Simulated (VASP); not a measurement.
Wanted: the native input for a VASP 6.6.1 run.

```
Task                   : single point
Functional             : PBEsol
Potentials or basis    : VASP PAW PBE potentials, release 64 (Mg, Se)
Cutoff                 : 600 eV
k mesh                 : 6 × 4 × 6
Occupations            : gaussian, width 0.02 eV
Spin                   : no spin polarisation
Dipole correction      : no
Further INCAR settings : ALGO = Normal; EDIFF = 1e-06; NBANDS = 16
```

The structure of MgSe (hm.eB) lies in POSCAR:

```
MgSe
1.0
    4.1052222483      0.0000000000      0.0000000000
    0.0000000000      5.8056610049      0.0000000000
    0.0000000000      0.0000000000      4.2737238219
Mg Se
2 2
Direct
    0.0000000000      0.0000000000      0.0000000000
    0.5000000000      0.5000000000      0.4999899000
    0.5000000000      0.2500000000      0.0000000000
    0.0000000000      0.7500000000      0.4999899000
```

The input as run:

INCAR

```
SYSTEM = MgSe
PREC = Accurate
ENCUT = 600
EDIFF = 1E-6
ISMEAR = 0
SIGMA = 0.02
LREAL = .FALSE.
LASPH = .TRUE.
NELM = 120
ALGO = Normal
ISIF = 2
LWAVE = .FALSE.
LCHARG = .TRUE.
GGA = PS
LELF = .TRUE.
LVHAR = .TRUE.
NBANDS = 16
GGA_COMPAT = .FALSE.
```

KPOINTS

```
Automatic mesh
0
G
  6 4 6
  0 0 0
```

Potentials or basis: VASP PAW PBE potentials, release 64 (Mg, Se).

Run with:

```sh
$ cat potpaw_PBE.64/Mg/POTCAR potpaw_PBE.64/Se/POTCAR > POTCAR
$ mpirun -np 1 vasp_std > vasp.out
```

It gave:

```json
{
  "Pressure": "1.4 GPa",
  "Largest force": "0.268 eV/Å",
  "Band gap on the k mesh": "2.58 eV"
}
```

Caveat: the PAW data sets were made with another functional, which shifts forces and pressure a little.

Wall time 82 s on 1 thread of AMD EPYC 9R45 (Zen 5), on a shared host, peak memory 0.25 GiB.
